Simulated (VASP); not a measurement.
**RaSe: single point with PBEsol**

Crystal: RaSe.

```
Ra Se
1.0
     4.40777    0.00000    0.00000
     0.00000    4.40777    0.00000
     0.00000    0.00000    4.40777
Ra Se
1 1
Cartesian
  0.0000 0.0000 0.0000
  2.2039 2.2039 2.2039
```

```json
{"Program": "VASP 6.6.1", "Task": "single point", "Functional": "PBEsol", "Potentials or basis": "VASP PAW PBE potentials, release 64 (Ra_sv, Se)", "Cutoff": "520 eV", "k mesh": "4 × 4 × 4", "Occupations": "gaussian, width 0.05 eV", "Spin": "no spin polarisation"}
```

```yaml
Pressure: -6.3 GPa
Band_gap_on_the_k_mesh: 1.03 eV (least direct gap 1.18 eV)
```

Levels at points of the mesh, in eV from the valence-band top:
| k point | band 4 | band 5 | band 6 | band 7 | band 8 | band 9 | band 10 | band 11 | band 12 | band 13 |
| --- | --- | --- | --- | --- | --- | --- | --- | --- | --- | --- |
| (0.00, 0.00, 0.00) | -11.26 | -10.91 | -0.14 | -0.14 | -0.14 | 1.03 | 1.78 | 1.78 | 5.90 | 5.90 |
| (0.50, 0.00, 0.00) | -11.21 | -10.28 | -2.40 | -0.42 | -0.42 | 2.52 | 4.61 | 4.90 | 5.16 | 5.99 |
| (0.50, 0.50, 0.00) | -11.17 | -10.67 | -1.14 | -1.14 | 0.00 | 1.64 | 2.78 | 4.12 | 4.12 | 7.05 |
| (0.50, 0.50, 0.50) | -11.58 | -10.54 | -1.84 | -1.84 | -1.84 | 5.71 | 5.71 | 5.71 | 6.08 | 6.08 |

Wall time 16 s on 1 thread of Intel(R) Xeon(R) Platinum 8488C (Sapphire Rapids), with other jobs on the host, peak memory 0.2 GiB.

Caveat: the cell stands under tension; the PAW data sets were made with another functional, which shifts forces and pressure a little; spin-orbit coupling is left out, which moves the levels of the heavy elements. A k mesh can miss the band edges.
